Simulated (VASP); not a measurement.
# InSe (R3m) in VASP: further runs

InSe is run at these levels: BLYP+D4, RPBE+D3(BJ), PBE; tasks: single point.

Everything below comes from runs of VASP 6.6.1. Logs are shortened: lines on timing, memory, paths and dates and some standing lists are left out, and cuts for length are marked.

**Measured values to compare with.**

From “The Interaction of Hydrogen with the van der Waals Crystal γ-InSe”, 2020, pmc:7321205, for a bulk crystal of InSe at 300 K: band gap 1.25 eV.

How close the calculation comes is told below.

**1. The cell of the first run**

The structure is trigonal, space group R3m (No. 160). Conventional cell: a = 4.053 Å, b = 4.053 Å, c = 25.653 Å, α = 90.00°, β = 90.00°, γ = 120.00°. Within 3.5 Å of In (site symmetry 3m) lie 3 Se at 2.67 Å and 1 In at 2.86 Å. Within 3.5 Å of In (site symmetry 3m) lie 3 Se at 2.67 Å and 1 In at 2.86 Å. Within 3.5 Å of Se (site symmetry 3m) lie 3 In at 2.67 Å. Within 3.5 Å of Se (site symmetry 3m) lie 3 In at 2.67 Å.

**2. Single point, BLYP+D4**

The input, INCAR:

```
SYSTEM = InSe
PREC = Accurate
ENCUT = 520
EDIFF = 1E-6
ISMEAR = -1
SIGMA = 0.05
LREAL = .FALSE.
LASPH = .TRUE.
NELM = 80
ALGO = Normal
ISIF = 2
LWAVE = .FALSE.
LCHARG = .FALSE.
GGA = B5
ALDAX = 1.0
AGGAX = 1.0
AGGAC = 1.0
ALDAC = 0.0
IVDW = 13
VDW_S6 = 1.0
VDW_S8 = 2.34076671
VDW_A1 = 0.44488865
VDW_A2 = 4.0933009
NBANDS = 27
```

The input, KPOINTS:

```
regular mesh
0
G
  8 8 8
  0 0 0
```

The input, POSCAR:

```
InSe
1.0
    2.0263188076      1.1698957091      8.5510653682
   -2.0263188076      1.1698957091      8.5510653682
    0.0000000000     -2.3397914182      8.5510653682
In Se
2 2
Direct
    0.8886000000      0.8886000000      0.8886000000
    0.0000000000      0.0000000000      0.0000000000
    0.1719000000      0.1719000000      0.1719000000
    0.3835000000      0.3835000000      0.3835000000
```

Potentials or basis: VASP PAW PBE potentials, release 64 (In_d, Se).

Command:

```
$ cat potpaw_PBE.64/In_d/POTCAR potpaw_PBE.64/Se/POTCAR > POTCAR
$ mpirun -np 1 vasp_std > vasp.out
```

OUTCAR:

```text
SYSTEM = InSe
   PREC = Accurate
   ENCUT = 520
   EDIFF = 1E-6
   ISMEAR = -1
   LREAL = .FALSE.
   LASPH = .TRUE.
   NELM = 80
   ISIF = 2
   GGA = B5
   IVDW = 13

 ion  position               nearest neighbor table
   1  0.889  0.889  0.889-   3 2.67   3 2.67   3 2.67   2 2.86
   2  0.000  0.000  0.000-   4 2.67   4 2.67   4 2.67   1 2.86
   3  0.172  0.172  0.172-   1 2.67   1 2.67   1 2.67
   4  0.383  0.383  0.383-   2 2.67   2 2.67   2 2.67

  LATTYP: Found a trigonal (rhomboedric) cell.
 ALAT       =     8.8654014467
 COS(alpha) =     0.8955162542

  Lattice vectors:

 A1 = (   2.0263188076,   1.1698957091,   8.5510653682)
 A2 = (  -2.0263188076,   1.1698957091,   8.5510653682)
 A3 = (   0.0000000000,  -2.3397914182,   8.5510653682)

Analysis of symmetry for initial positions (statically):
=====================================================================
 Subroutine PRICEL returns:
 Original cell was already a primitive cell.

 Routine SETGRP: Setting up the symmetry group for a
 trigonal (rhombohedral) supercell.

 Subroutine GETGRP returns: Found  6 space group operations
 (whereof  6 operations were pure point group operations)
 out of a pool of 12 trial point group operations.

The static configuration has the point symmetry C_3v.

Analysis of symmetry for dynamics (positions and initial velocities):
=====================================================================
 Subroutine PRICEL returns:
 Original cell was already a primitive cell.

 Routine SETGRP: Setting up the symmetry group for a
 trigonal (rhombohedral) supercell.

 Subroutine GETGRP returns: Found  6 space group operations
 (whereof  6 operations were pure point group operations)
 out of a pool of 12 trial point group operations.

The dynamic configuration has the point symmetry C_3v.

 Subroutine INISYM returns: Found  6 space group operations
 (whereof  6 operations are pure point group operations),
 and found     1 'primitive' translations

----------------------------------------------------------------------------------------

                                     Primitive cell

  volume of cell :     121.6260

[... 87 lines left out ...]
   LNONCOLLINEAR =      F non collinear calculations
   LSORBIT =      F    spin-orbit coupling
   LASPH  =      T    aspherical Exc in radial PAW
   ENCUT  =  520.0 eV  38.22 Ry    6.18 a.u.  16.48 16.48 16.48*2*pi/ulx,y,z
   NELM   =     80;   NELMIN=  2; NELMDL= -5     # of ELM steps
   EDIFF  = 0.1E-05   stopping-criterion for ELM
   LREAL  =      F    real-space projection
   EDIFFG = 0.1E-04   stopping-criterion for IOM
   NSW    =      0    number of steps for IOM
   IBRION =     -1    ionic relax: 0-MD 1-quasi-New 2-CG
   NFREE  =      0    steps in history (QN), initial steepest desc. (CG)
   ISIF   =      2    stress and relaxation
   ISYM   =      2    0-nonsym 1-usesym 2-fastsym
   POTIM  = 0.5000    time-step for ionic-motion
   TEBEG  =    0.0;   TEEND  =   0.0 temperature during run
   PSTRESS=    0.0 pullay stress
   NELECT =      38.0000    total number of electrons
   NUPDOWN=      -1.0000    fix difference up-down
   EMIN   =  10.00;   EMAX   =-10.00  energy-range for DOS
   EFERMI =   0.00;   METHOD = LEGACY
   ISMEAR =    -1;   SIGMA  =   0.05  broadening in eV -4-tet -1-fermi 0-gaus
   EFERMI_NEDOS =   21; number of points for ismear=-14 and -15
   IALGO  =     38    algorithm
   IMIX   =      4    mixing-type and parameters
     AMIX     =   0.40;   BMIX     =  1.00
     AMIX_MAG =   1.60;   BMIX_MAG =  1.00
  volume/ion in A,a.u.               =      30.41       205.19
  Fermi-wavevector in a.u.,A,eV,Ry     =   1.110863  2.099227 16.789820  1.234017
  Thomas-Fermi vector in A             =   2.247420
   LORBIT       =      0    0 simple, 1 ext, 2 COOP (PROOUT), +10 PAW based schemes
   GGA     = B5    functional components
   LHFCALC =     F    Hartree Fock is set to
   AEXX    =    0.0000 exact exchange contribution
   IVDW    =    13    specifies the selected vdW correction
   LEPSILON=     F    determine dielectric tensor
   LRPA    =     F    only Hartree local field effects (RPA)
 non-spin polarized calculation
  energy-cutoff  :      520.00
  volume of cell :      121.63
 maximum number of plane-waves:      3302
 NGX is ok and might be reduce to    70

 number of electron      37.9999998 magnetization

 Free energy of the ion-electron system (eV)
  ---------------------------------------------------
  ext. energy  EPLUGINS =         0.00000000
  ---------------------------------------------------
  free energy    TOTEN  =       -11.98680415 eV

  energy without entropy =      -11.98668325  energy(sigma->0) =      -11.98674370

 E-fermi :   4.2652     XC(G=0):  -8.2122

 val. band max:        4.1104116982   @ k =   0.5000   0.5000   0.5000
 cond. band min:       4.3948041232   @ k =   0.5000   0.5000   0.5000
 fundamental gap:      0.2843924249
 Fermi energy:         4.2652262545

 k-point     1 :       0.0000    0.0000    0.0000
  band No.  band energies     occupation
      1     -10.6233      2.00000
      2     -10.4719      2.00000
      3     -10.4719      2.00000
      4     -10.4061      2.00000
      5     -10.4061      2.00000
      6     -10.3860      2.00000
[... 709 lines left out ...]
     26      10.6278      0.00000
     27      11.0345      0.00000

 [... further k-points ...]

------------------------ aborting loop because EDIFF is reached ----------------------------------------

  DFT-D4 for vdW energy calculation

  Edisp (eV):   -2.32746

  FORCE on cell =-STRESS in cart. coord.  units (eV):
  Direction    XX          YY          ZZ          XY          YZ          ZX
  --------------------------------------------------------------------------------------
  -------------------------------------------------------------------------------------
  Total       0.68278     0.68278    -0.97620    -0.00000    -0.00000     0.00000
  in kB       8.99425     8.99425   -12.85946    -0.00000    -0.00000     0.00000
  external pressure =        1.71 kB  Pullay stress =        0.00 kB

 VOLUME and BASIS-vectors are now :
 -----------------------------------------------------------------------------
  energy-cutoff  :      520.00
  volume of cell :      121.63
      direct lattice vectors                 reciprocal lattice vectors
     2.026318808  1.169895709  8.551065368     0.246752879  0.142462841  0.038981498
    -2.026318808  1.169895709  8.551065368    -0.246752879  0.142462841  0.038981498
     0.000000000 -2.339791418  8.551065368     0.000000000 -0.284925682  0.038981498

 POSITION                                       TOTAL-FORCE (eV/Angst)
 -----------------------------------------------------------------------------------
      0.00000      0.00000     22.79543         0.000000     -0.000000      0.316898
      0.00000      0.00000      0.00000         0.000000     -0.000000     -0.312895
      0.00000      0.00000      4.40978         0.000000      0.000000     -0.205492
      0.00000      0.00000      9.83800         0.000000     -0.000000      0.201490
 -----------------------------------------------------------------------------------
    total drift:                               -0.000000      0.000000      0.000277

  FREE ENERGIE OF THE ION-ELECTRON SYSTEM (eV)
  ---------------------------------------------------
  free  energy   TOTEN  =       -14.3142670145 eV

  energy  without entropy=      -14.3141461183  energy(sigma->0) =      -14.31420657
```

OSZICAR:

```text
N       E                     dE             d eps       ncg     rms          rms(c)
DAV:   1     0.340667767239E+03    0.34067E+03   -0.17187E+04  3510   0.152E+03
DAV:   2     0.273648729556E+02   -0.31330E+03   -0.30356E+03  3629   0.378E+02
DAV:   3    -0.108020451802E+02   -0.38167E+02   -0.37499E+02  4372   0.144E+02
DAV:   4    -0.125382084693E+02   -0.17362E+01   -0.17310E+01  4129   0.322E+01
DAV:   5    -0.126170200430E+02   -0.78812E-01   -0.78800E-01  5479   0.652E+00    0.629E+00
DAV:   6    -0.119966401870E+02    0.62038E+00   -0.12987E+00  4931   0.181E+01    0.380E+00
DAV:   7    -0.119874415305E+02    0.91987E-02   -0.43328E-01  4669   0.399E+00    0.137E+00
DAV:   8    -0.119859614317E+02    0.14801E-02   -0.29370E-02  5299   0.177E+00    0.667E-01
DAV:   9    -0.119867678770E+02   -0.80645E-03   -0.81268E-03  4327   0.791E-01    0.181E-01
DAV:  10    -0.119867164072E+02    0.51470E-04   -0.57965E-04  5005   0.255E-01    0.104E-01
DAV:  11    -0.119868068738E+02   -0.90467E-04   -0.18251E-04  4358   0.967E-02    0.287E-02
DAV:  12    -0.119868031793E+02    0.36945E-05   -0.20807E-05  4970   0.356E-02    0.153E-02
DAV:  13    -0.119868041485E+02   -0.96925E-06   -0.49146E-06  3381   0.123E-02
   1 F= -.14314267E+02 E0= -.14314207E+02  d E =-.120896E-03
```

Run time: 12 min. Hardware: 1 thread of AMD EPYC 9R45 (Zen 5), shared host; peak memory 0.72 GiB.

Results:

- Free energy: -14.3143 eV
- Pressure: 0.2 GPa
- Largest force: 0.317 eV/Å
- Band gap on the k mesh: 0.28 eV
- Dispersion energy per atom: -0.582 eV

Forces on the atoms (eV/Å):
```
In   0.000  0.000  0.317
In   0.000  0.000 -0.313
Se   0.000  0.000 -0.205
Se   0.000  0.000  0.201
```

Stress tensor (GPa, compression positive):
```
 0.90  0.00  0.00
 0.00  0.90  0.00
 0.00  0.00 -1.29
```

Caveat: the PAW data sets were made with another functional, which shifts forces and pressure a little; spin-orbit coupling is left out, which moves the levels of the heavy elements.

**3. Single point, RPBE+D3(BJ)**

This run uses another cell than the first one, of 30.99 Å³/atom.

The input, INCAR:

```
ALGO = Normal
EDIFF = 1E-6
ENCUT = 520
GGA = RP
ISIF = 2
ISMEAR = -1
IVDW = 12
LASPH = T
LCHARG = F
LREAL = F
LWAVE = F
NBANDS = 27
NELM = 60
PREC = Accurate
SIGMA = 0.05
```

The input, KPOINTS:

```
k-points
0
Gamma
  8 8 8
```

The input, POSCAR:

```
InSe
1.0
    2.0392256448      1.1773474750      8.6055322212
   -2.0392256448      1.1773474750      8.6055322212
    0.0000000000     -2.3546949500      8.6055322212
In Se
2 2
Direct
    0.8886000000      0.8886000000      0.8886000000
    0.0000000000      0.0000000000      0.0000000000
    0.1719000000      0.1719000000      0.1719000000
    0.3835000000      0.3835000000      0.3835000000
```

Potentials or basis: VASP PAW PBE potentials, release 64 (In_d, Se).

Command:

```
$ cat potpaw_PBE.64/In_d/POTCAR potpaw_PBE.64/Se/POTCAR > POTCAR
$ mpirun -np 1 vasp_std > vasp.out
```

Run time: 12 min. Hardware: 1 thread of AMD EPYC 9R45 (Zen 5), shared host; peak memory 0.7 GiB.

The run converged. Its results:

```
Free energy                : -18.0154 eV
Pressure                   : -6.5 GPa
Largest force              : 0.380 eV/Å
Band gap on the k mesh     : 0.42 eV
Dispersion energy per atom : -1.275 eV
```

Forces on the atoms (eV/Å):
```
In   0.000  0.000  0.145
In   0.000  0.000 -0.113
Se   0.000  0.000  0.348
Se   0.000  0.000 -0.380
```

Stress tensor (GPa, compression positive):
```
-6.80  0.00  0.00
 0.00 -6.80  0.00
 0.00  0.00 -5.95
```

Levels at points of the mesh, in eV from the valence-band top:
| k point | band 17 | band 18 | band 19 | band 20 | band 21 | band 22 |
| --- | --- | --- | --- | --- | --- | --- |
| (0.00, 0.00, 0.00) | -1.24 | -1.15 | -1.15 | 1.60 | 2.10 | 4.37 |
| (0.50, 0.00, 0.00) | -2.17 | -2.08 | -1.53 | 1.34 | 1.92 | 3.72 |
| (0.50, 0.50, 0.00) | -2.31 | -1.92 | -1.37 | 1.22 | 2.02 | 3.42 |
| (0.50, 0.50, 0.50) | -1.09 | -1.09 | 0.00 | 0.42 | 2.19 | 4.30 |

Caveat: the cell stands under tension; the dispersion term is far too large for a dense solid, which distorts pressure and volume; the PAW data sets were made with another functional, which shifts forces and pressure a little; spin-orbit coupling is left out, which moves the levels of the heavy elements.

**4. Single point, PBE**

This run uses another cell than the first one, of 29.24 Å³/atom.

The input, INCAR:

```
PREC = Accurate ; ENCUT = 520
EDIFF = 1E-6 ; ISMEAR = 0
SIGMA = 0.020999999999999998 ; LREAL = False
LASPH = True ; NELM = 80
ALGO = Normal ; ISIF = 2
LWAVE = False ; LCHARG = False
GGA = PE ; NBANDS = 27
```

The input, KPOINTS:

```
Automatic mesh
0
Gamma
  8 8 8
```

The input, POSCAR:

```
InSe
1.0
    2.0000000000      1.1547005384      8.4400000000
   -2.0000000000      1.1547005384      8.4400000000
    0.0000000000     -2.3094010768      8.4400000000
In Se
2 2
Direct
    0.8886000000      0.8886000000      0.8886000000
    0.0000000000      0.0000000000      0.0000000000
    0.1719000000      0.1719000000      0.1719000000
    0.3835000000      0.3835000000      0.3835000000
```

Command:

```
$ cat potpaw_PBE.64/In_d/POTCAR potpaw_PBE.64/Se/POTCAR > POTCAR
$ mpirun -np 1 vasp_std > vasp.out
```

Wall time 10 min (1 thread of Intel Xeon 6975P-C (Granite Rapids), shared host); peak memory 0.73 GiB.

It converged, with:

- Free energy: -14.1371 eV
- Pressure: 2.8 GPa
- Largest force: 0.381 eV/Å
- Band gap on the k mesh: 0.43 eV

Forces on the atoms (eV/Å):
```
In   0.000  0.000  0.381
In   0.000  0.000 -0.365
Se   0.000  0.000 -0.274
Se   0.000  0.000  0.258
```

Stress tensor (GPa, compression positive):
```
3.19 0.00 0.00
0.00 3.19 0.00
0.00 0.00 1.98
```

Levels at points of the mesh, in eV from the valence-band top:
```csv
k point,band 15,band 16,band 17,band 18,band 19,band 20,band 21,band 22,band 23,band 24
"(0.00, 0.00, 0.00)",-1.51,-1.31,-1.31,-1.22,-1.22,1.68,2.10,4.40,4.40,5.18
"(0.50, 0.00, 0.00)",-3.46,-2.38,-2.34,-2.24,-1.67,1.21,1.96,3.64,3.98,4.81
"(0.50, 0.50, 0.00)",-3.22,-2.66,-2.50,-2.06,-1.50,1.18,1.97,3.29,3.61,4.41
"(0.50, 0.50, 0.50)",-1.38,-1.38,-1.14,-1.14,0.00,0.43,2.15,4.31,4.31,5.61
```

Caveat: spin-orbit coupling is left out, which moves the levels of the heavy elements.

**5. Single point, PBE**

This run uses another cell than the first one, of 29.24 Å³/atom.

The input, INCAR:

```
SYSTEM = InSe
ALGO     = Normal         ! electronic algorithm
EDIFF    = 1E-7           ! SCF threshold, eV
ENCUT    = 520            ! plane-wave cutoff, eV
GGA      = PE             ! functional
ISIF     = 2              ! what is computed and relaxed
ISMEAR   = 0              ! smearing method
LASPH    = .True.         ! aspherical terms in the spheres
LCHARG   = .True.         ! write CHGCAR
LELF     = .True.         ! ELF
LREAL    = .False.        ! projectors in reciprocal space
LVHAR    = .True.       
LWAVE    = .False.        ! write WAVECAR
NBANDS   = 27             ! bands
NELM     = 100            ! most SCF steps
PREC     = Accurate       ! precision mode
SIGMA    = 0.022          ! smearing width, eV
```

The input, KPOINTS:

```
k-points
0
Gamma
  8 8 8
  0 0 0
```

POSCAR is that of step 4.

Command:

```
$ cat potpaw_PBE.64/In_d/POTCAR potpaw_PBE.64/Se/POTCAR > POTCAR
$ mpirun -np 1 vasp_std > vasp.out
```

It took 12 min on 1 thread of Intel Xeon 6975P-C (Granite Rapids), shared host; peak memory 0.73 GiB.

Results (log left out):

| Quantity | Value |
| --- | --- |
| Free energy | -14.1371 eV |
| Pressure | 2.8 GPa |
| Largest force | 0.381 eV/Å |
| Band gap on the k mesh | 0.43 eV |

Forces on the atoms (eV/Å):
```
In   0.000  0.000  0.381
In   0.000  0.000 -0.365
Se   0.000  0.000 -0.274
Se   0.000  0.000  0.258
```

Stress tensor (GPa, compression positive):
```
3.19 0.00 0.00
0.00 3.19 0.00
0.00 0.00 1.99
```

Levels at points of the mesh, in eV from the valence-band top:
```tsv
k point	band 15	band 16	band 17	band 18	band 19	band 20	band 21	band 22	band 23	band 24
(0.00, 0.00, 0.00)	-1.51	-1.31	-1.31	-1.22	-1.22	1.68	2.10	4.40	4.40	5.18
(0.50, 0.00, 0.00)	-3.46	-2.38	-2.34	-2.24	-1.67	1.21	1.96	3.64	3.98	4.81
(0.50, 0.50, 0.00)	-3.22	-2.66	-2.50	-2.06	-1.50	1.18	1.97	3.29	3.61	4.40
(0.50, 0.50, 0.50)	-1.38	-1.38	-1.14	-1.14	0.00	0.43	2.15	4.31	4.31	5.61
```

Caveat: spin-orbit coupling is left out, which moves the levels of the heavy elements. A k mesh can miss the band edges.

**6. Overview**

```csv
level,cell,smearing,gap on the mesh (eV),pressure (GPa),largest force (eV/Å)
BLYP+D4,"a = 8.865 Å, angles 26.4°, 4 atoms",fermi-dirac 0.05 eV,0.28,0.2,0.32
RPBE+D3(BJ),"a = 8.922 Å, angles 26.4°, 4 atoms",fermi-dirac 0.05 eV,0.42,-6.5,0.38
PBE,"a = 8.750 Å, angles 26.4°, 4 atoms",gaussian 0.021 eV,0.43,2.8,0.38
PBE,"a = 8.750 Å, angles 26.4°, 4 atoms",gaussian 0.022 eV,0.43,2.8,0.38
```

Alike in all rows: task single point; potentials or basis VASP PAW PBE potentials, release 64 (In_d, Se); no spin polarisation; k mesh 8 × 8 × 8; cutoff (eV) 520.

Caveats: spin-orbit coupling is left out, which moves the levels of the heavy elements; the PAW data sets were made with another functional, which shifts forces and pressure a little (at least some runs); the cell stands under tension (at least some runs); the dispersion term is far too large for a dense solid, which distorts pressure and volume (at least some runs).

Total energies depend on the potentials used, so only differences within one code and one set of settings carry meaning.

**7. How close it comes**

Step 2. Measured gap of InSe: 1.25 eV (300 K; “The Interaction of Hydrogen with the van der Waals Crystal γ-InSe”, 2020, pmc:7321205). This calculation gives 0.28 eV (-0.97 eV). Spin-orbit coupling on In, Se is left out. The value is that of BLYP+D4 on a finite k mesh, which can miss the band edges, without temperature or zero-point motion. Semilocal functionals fall short of measured gaps as a rule.
